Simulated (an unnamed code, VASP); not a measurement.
## TiSn3O8: VASP beside the unnamed code

```xyz
12
Lattice="3.3784 -3.3835 0.0035 3.3675 3.3727 -0.0023 0.0012 -0.0053 6.3678" Properties=species:S:1:pos:R:3 pbc="T T T"
Ti    6.7458   -0.0109    0.0012
Sn    3.3681    3.3701    3.1816
Sn    3.3732   -0.0067    1.5627
Sn    3.3738   -0.0094    4.8063
O     4.7431   -0.0043    0.0007
O     4.6807   -0.0067    3.1846
O     3.3799   -2.1035    1.5215
O     3.3807   -2.1064    4.8527
O     2.0029   -0.0065    0.0005
O     2.0664   -0.0095    3.1844
O     3.3664    2.0903    1.5163
O     3.3673    2.0874    4.8475
```

Change from the starting cell: cell x1, atoms moved at random (sigma 0.05 Å) and cell strained at random (1.5 %), then relaxed without symmetry.

Alike in both runs: functional PBE; k mesh 4 × 4 × 2; occupations gaussian, width 0.1 eV; no spin polarisation.

The unnamed code relaxed the structure, and its values are those at the end. VASP's run is a single point on that final structure, the one shown.

|  | VASP | unnamed code |
| --- | --- | --- |
| version | VASP 6.6.1 | unnamed code |
| potentials or method | VASP PAW PBE potentials, release 64 (Ti_sv, Sn_d, O) | scalar-relativistic, plane waves, PAW |
| plane-wave cutoff (eV) | 520 | 420 |
| valence electrons in the cell | 102 | 102 |

VASP gave:

* gap on the k mesh at the Fermi level (eV): 1.73
* least direct gap on the mesh (eV): 1.85
* pressure (GPa): 0.6
* rms of the force components (eV/Å): 0.009

Q: Which values does the unnamed code return?

A: gap on the k mesh at the Fermi level (eV): 1.75; least direct gap on the mesh (eV): 1.86; pressure (GPa): 0.0; rms of the force components (eV/Å): 0.002.

The k mesh is coarse, so the values compare programs but aren't converged.

Run times:

- unnamed code: 35 s of wall time on 4 threads of an Arm Neoverse V1, started by `dft run input.yaml --threads 4 --pin off --max-ram 8192MiB --backend cpu --events-out ev --progress --plain --runs-dir out`.

Each time is that of a single run on a shared host, so it is rough. The unnamed code's time covers its whole relaxation, of 6 steps. The unnamed code was a development build.
